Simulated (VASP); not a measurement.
# Si (C2/m) in VASP: relaxation of cell and atoms with PBE

Aim: the relaxation of cell and atoms of Si with PBE.

All numbers are computed with VASP 6.6.1; they aren't measurements. Logs are shortened: lines on timing, memory, paths and dates and some standing lists are left out, and cuts for length are marked.

### Step 1. The cell of the first run

The structure is monoclinic, space group C2/m (No. 12). Conventional cell: a = 5.920 Å, b = 3.530 Å, c = 7.840 Å, α = 90.00°, β = 102.17°, γ = 90.00°. Within 2.1 Å of Si (site symmetry m) lie 1 Si at 1.55 Å. Within 2.1 Å of Si (site symmetry m) lie 1 Si at 1.56 Å.

### Step 2. Relaxation of cell and atoms, PBE

Contents of INCAR:

```
SYSTEM = Si
PREC     = Accurate       ! precision mode
ENCUT    = 500            ! plane-wave cutoff, eV
EDIFF    = 1E-7           ! SCF threshold, eV
ISMEAR   = 0              ! smearing method
SIGMA    = 0.1            ! smearing width, eV
LREAL    = .False.        ! projectors in reciprocal space
LASPH    = .True.         ! aspherical terms in the spheres
NELM     = 300            ! most SCF steps
ALGO     = All            ! electronic algorithm
ISIF     = 3              ! what is computed and relaxed
LWAVE    = .False.        ! write WAVECAR
LCHARG   = .False.        ! write CHGCAR
GGA      = PE             ! functional
IBRION   = 2              ! ionic algorithm
NSW      = 90             ! ionic steps
EDIFFG   = -0.04          ! ionic threshold
GGA_COMPAT= .False.      
NELMIN   = 4            
ISEARCH  = 1            
KPAR     = 4
```

Contents of KPOINTS:

```
regular mesh
0
Gamma
  6 6 2
  0 0 0
```

Contents of POSCAR:

```
Si
1.0
    2.9599377600     -1.7651992300      0.0000000000
    2.9599377600      1.7651992300      0.0000000000
   -1.6532705800      0.0000000000      7.6635693900
Si
4
Direct
    0.0504000100      0.0504000100      0.5996000100
    0.9495999900      0.9495999900      0.4003999900
    0.5050000000      0.5050000000      0.1000000300
    0.4950000000      0.4950000000      0.8999999700
```

Potentials or basis: VASP PAW PBE potentials, release 64 (Si).

Launch:

```
> cat potpaw_PBE.64/Si/POTCAR > POTCAR
> mpirun -np 4 vasp_std > vasp.out
```

OUTCAR:

```text
SYSTEM = Si
   PREC = Accurate
   ENCUT = 500
   EDIFF = 1E-7
   ISMEAR = 0
   LREAL = .False.
   LASPH = .True.
   NELM = 300
   ISIF = 3
   GGA = PE
   IBRION = 2
   NSW = 90
   EDIFFG = -0.04
   NELMIN = 4

 ion  position               nearest neighbor table
   1  0.050  0.050  0.600-   2 1.55   4 3.02   4 3.02   4 3.14
   2  0.950  0.950  0.400-   1 1.55   3 3.02   3 3.02   3 3.14
   3  0.505  0.505  0.100-   4 1.56   2 3.02   2 3.02   2 3.14
   4  0.495  0.495  0.900-   3 1.56   1 3.02   1 3.02   1 3.14

 -----------------------------------------------------------------------------
|                                                                             |
|           W    W    AA    RRRRR   N    N  II  N    N   GGGG   !!!           |
|           W    W   A  A   R    R  NN   N  II  NN   N  G    G  !!!           |
|           W    W  A    A  R    R  N N  N  II  N N  N  G       !!!           |
|           W WW W  AAAAAA  RRRRR   N  N N  II  N  N N  G  GGG   !            |
|           WW  WW  A    A  R   R   N   NN  II  N   NN  G    G                |
|           W    W  A    A  R    R  N    N  II  N    N   GGGG   !!!           |
|                                                                             |
|     The distance between some ions is very small. Please check the          |
|     nearest-neighbor list in the OUTCAR file.                               |
|     I HOPE YOU KNOW WHAT YOU ARE DOING!                                     |
|                                                                             |
 -----------------------------------------------------------------------------

  LATTYP: Found a base centered monoclinic cell.
 ALAT       =     5.9198755200
 B/A-ratio  =     0.5963636310
 C/A-ratio  =     1.3243306187
 COS(beta)  =    -0.2108797814

  Lattice vectors:

 A1 = (   2.9599377600,  -1.7651992300,   0.0000000000)
 A2 = (   2.9599377600,   1.7651992300,   0.0000000000)
 A3 = (  -1.6532705800,   0.0000000000,   7.6635693900)

Analysis of symmetry for initial positions (statically):
=====================================================================
 Subroutine PRICEL returns:
 Original cell was already a primitive cell.

 Routine SETGRP: Setting up the symmetry group for a
 base centered monoclinic supercell.

 Subroutine GETGRP returns: Found  4 space group operations
 (whereof  4 operations were pure point group operations)
 out of a pool of  4 trial point group operations.

The static configuration has the point symmetry C_2h.

Analysis of symmetry for dynamics (positions and initial velocities):
=====================================================================
 Subroutine PRICEL returns:
 Original cell was already a primitive cell.

 Routine SETGRP: Setting up the symmetry group for a
 base centered monoclinic supercell.

 Subroutine GETGRP returns: Found  4 space group operations
 (whereof  4 operations were pure point group operations)
 out of a pool of  4 trial point group operations.

The dynamic configuration has the point symmetry C_2h.

 Subroutine INISYM returns: Found  4 space group operations
 (whereof  4 operations are pure point group operations),
 and found     1 'primitive' translations

----------------------------------------------------------------------------------------

                                     Primitive cell

  volume of cell :      80.0825

  direct lattice vectors                    reciprocal lattice vectors
     2.959937760 -1.765199230  0.000000000     0.168922471 -0.283254146  0.036441838
     2.959937760  1.765199230  0.000000000     0.168922471  0.283254146  0.036441838
    -1.653270580  0.000000000  7.663569390     0.000000000  0.000000000  0.130487499

  length of vectors
     3.446325560  3.446325560  7.839872410     0.331806751  0.331806751  0.130487499

  position of ions in fractional coordinates (direct lattice)
     0.050400010  0.050400010  0.599600010
     0.949599990  0.949599990  0.400399990
     0.505000000  0.505000000  0.100000030
     0.495000000  0.495000000  0.899999970

  ion indices of the primitive-cell ions
   primitive index   ion index
                 1           1
                 2           2
                 3           3
                 4           4

----------------------------------------------------------------------------------------

 KPOINTS: regular mesh

Automatic generation of k-mesh.
 Grid dimensions read from file:
 generate k-points for:    6    6    2

 Generating k-lattice:

  Cartesian coordinates                     Fractional coordinates (reciprocal lattice)
     0.028153745 -0.047209024  0.006073640     0.166666667  0.000000000  0.000000000
     0.028153745  0.047209024  0.006073640     0.000000000  0.166666667  0.000000000
     0.000000000  0.000000000  0.065243749     0.000000000  0.000000000  0.500000000

  Length of vectors
     0.055301125  0.055301125  0.065243749

  Shift w.r.t. Gamma in fractional coordinates (k-lattice)
     0.000000000  0.000000000  0.000000000

 Subroutine IBZKPT returns following result:
 ===========================================

 Found     26 irreducible k-points:

 Following reciprocal coordinates:
            Coordinates               Weight
  0.000000  0.000000  0.000000      1.000000
  0.166667  0.000000  0.000000      4.000000
  0.333333  0.000000  0.000000      4.000000
  0.500000 -0.000000  0.000000      2.000000
  0.166667  0.166667  0.000000      2.000000
  0.333333  0.166667  0.000000      4.000000
[... 16 lines left out ...]
  0.333333  0.333333  0.500000      2.000000
  0.500000  0.333333  0.500000      4.000000
 [... further k-points ...]
   k-points           NKPTS =     26   k-points in BZ     NKDIM =     26   number of bands    NBANDS=     12
   number of dos      NEDOS =    301   number of ions     NIONS =      4
   total plane-waves  NPLWV =  47040
   dimension x,y,z NGX =    28 NGY =   28 NGZ =   60
   dimension x,y,z NGXF=    56 NGYF=   56 NGZF=  120
   ions per type =               4
   NGX,Y,Z   is equivalent  to a cutoff of  13.51, 13.51, 12.72 a.u.
   NGXF,Y,Z  is equivalent  to a cutoff of  27.01, 27.01, 25.45 a.u.
 SYSTEM =  Si
   PREC   = accura    normal or accurate (medium, high low for compatibility)
   ISTART =      0    job   : 0-new  1-cont  2-samecut
   ICHARG =      2    charge: 1-file 2-atom 10-const
   ISPIN  =      1    spin polarized calculation?
   LNONCOLLINEAR =      F non collinear calculations
   LSORBIT =      F    spin-orbit coupling
   LASPH  =      T    aspherical Exc in radial PAW
   ENCUT  =  500.0 eV  36.75 Ry    6.06 a.u.   6.28  6.28 14.29*2*pi/ulx,y,z
   NELM   =    300;   NELMIN=  4; NELMDL= -5     # of ELM steps
   EDIFF  = 0.1E-06   stopping-criterion for ELM
   LREAL  =      F    real-space projection
   EDIFFG = -.4E-01   stopping-criterion for IOM
   NSW    =     90    number of steps for IOM
   IBRION =      2    ionic relax: 0-MD 1-quasi-New 2-CG
   NFREE  =      1    steps in history (QN), initial steepest desc. (CG)
   ISIF   =      3    stress and relaxation
   ISYM   =      2    0-nonsym 1-usesym 2-fastsym
   POTIM  = 0.5000    time-step for ionic-motion
   TEBEG  =    0.0;   TEEND  =   0.0 temperature during run
   PSTRESS=    0.0 pullay stress
   NELECT =      16.0000    total number of electrons
   NUPDOWN=      -1.0000    fix difference up-down
   EMIN   =  10.00;   EMAX   =-10.00  energy-range for DOS
   EFERMI =   0.00;   METHOD = LEGACY
   ISMEAR =     0;   SIGMA  =   0.10  broadening in eV -4-tet -1-fermi 0-gaus
   EFERMI_NEDOS =   21; number of points for ismear=-14 and -15
   IALGO  =     58    algorithm
   IMIX   =      4    mixing-type and parameters
     AMIX     =   0.40;   BMIX     =  1.00
     AMIX_MAG =   1.60;   BMIX_MAG =  1.00
  volume/ion in A,a.u.               =      20.02       135.11
  Fermi-wavevector in a.u.,A,eV,Ry     =   0.957052  1.808567 12.462245  0.915949
  Thomas-Fermi vector in A             =   2.086036
   LORBIT       =      0    0 simple, 1 ext, 2 COOP (PROOUT), +10 PAW based schemes
   GGA     = PE    functional components
   LHFCALC =     F    Hartree Fock is set to
   AEXX    =    0.0000 exact exchange contribution
   IVDW    =     0    specifies the selected vdW correction
   LEPSILON=     F    determine dielectric tensor
   LRPA    =     F    only Hartree local field effects (RPA)
 conjugate gradient relaxation of ions
 non-spin polarized calculation
 Gauss-broadening in eV      SIGMA  =   0.10
  energy-cutoff  :      500.00
  volume of cell :       80.08
 maximum number of plane-waves:      2046
 NGX is ok and might be reduce to    28

--------------------------------------- Ionic step        1  -------------------------------------------

 number of electron      16.0000000 magnetization

 Free energy of the ion-electron system (eV)
  ---------------------------------------------------
  ext. energy  EPLUGINS =         0.00000000
  ---------------------------------------------------
  free energy    TOTEN  =        -0.94615876 eV

  energy without entropy =       -0.92284152  energy(sigma->0) =       -0.93450014

------------------------ aborting loop because EDIFF is reached ----------------------------------------

  FORCE on cell =-STRESS in cart. coord.  units (eV):
  Direction    XX          YY          ZZ          XY          YZ          ZX
  --------------------------------------------------------------------------------------
  -------------------------------------------------------------------------------------
  Total        0.1312861     -3.1313226     96.0566316      0.0000000      0.0000000      1.0368411
  in kB        2.6265882    -62.6471031   1921.7661410      0.0000000      0.0000000     20.7436598
  external PRESSURE =     620.5818754 kB  Pullay stress =       0.0000000 kB
[... 1193 lines left out ...]
      1      -3.1173      2.00000
      2      -1.8285      2.00000
      3      -0.6542      2.00000
      4       0.4188      2.00000
      5       2.6493      2.00000
      6       2.7179      2.00000
      7       5.0215      2.00000
      8       6.8549      1.99999
      9       7.6988      0.00000
     10       8.4270      0.00000
     11      10.5493      0.00000
     12      11.0845      0.00000

 [... further k-points ...]

[... ionic steps 4 to 87 ...]

--------------------------------------- Ionic step       88  -------------------------------------------

 number of electron      16.0000000 magnetization

------------------------ aborting loop because EDIFF is reached ----------------------------------------
[... 71 lines left out ...]
--------------------------------------- Ionic step       90  -------------------------------------------

 number of electron      16.0000001 magnetization

 Free energy of the ion-electron system (eV)
  ---------------------------------------------------
  ext. energy  EPLUGINS =         0.00000000
  ---------------------------------------------------
  free energy    TOTEN  =       -20.75179912 eV

  energy without entropy =      -20.74838358  energy(sigma->0) =      -20.75009135

 E-fermi :   6.5323     XC(G=0):  -9.7968

 val. band max:        6.4539431206   @ k =   0.5000   0.1667   0.0000
 cond. band min:       6.5530248678   @ k =   0.0000   0.0000   0.0000
 fundamental gap:      0.0990817472
 Fermi energy:         6.5323284495
[... 391 lines left out ...]
  FREE ENERGIE OF THE ION-ELECTRON SYSTEM (eV)
  ---------------------------------------------------
  free  energy   TOTEN  =       -20.7517991186 eV

  energy  without entropy=      -20.7483836630  energy(sigma->0) =      -20.75009139

 reached required accuracy - stopping structural energy minimisation
```

Run time: 14 min. Hardware: 4 MPI ranks of AMD EPYC 7R43 (Zen 3), shared host; peak memory 0.19 GiB.

Results:

```
Free energy                           : -20.7518 eV
Relaxed volume                        : 18.84 Å³/atom
Relaxed cell                          : a = 3.852 Å, b = 3.852 Å, c = 6.214 Å, α = 93.84°, β = 93.84°, γ = 55.09°
Space group after relaxing (to 0.1 Å) : C2/m (No. 12)
Pressure after relaxing               : -0.1 GPa
Largest force after relaxing          : 0.028 eV/Å
Band gap on the k mesh                : zero (bands 8 and 9 overlap by 1.84 eV)
```

Forces on the atoms (eV/Å):
```
Si  -0.008  0.000  0.027
Si   0.008  0.000 -0.027
Si   0.000  0.000 -0.010
Si   0.000  0.000  0.010
```

Final structure:
```xyz
4
Lattice="3.3967 -1.7810 0.3531 3.3967 1.7810 0.3531 -1.1072 0.0000 6.1144" Properties=species:S:1:pos:R:3 pbc="T T T"
Si    0.6216    0.0000    5.3412
Si    5.0646    0.0000    1.4793
Si    2.8346    0.0000    2.2342
Si    2.8515    0.0000    4.5863
```

Caveat: the k points lie up to 0.51 Å⁻¹ apart in the final cell, too coarse for converged energies and pressures of a metal; a cell axis changed by over 15 % at a fixed basis, so the end point is rough.

The gap in the log of VASP goes by the Fermi energy; the results here count the filled bands.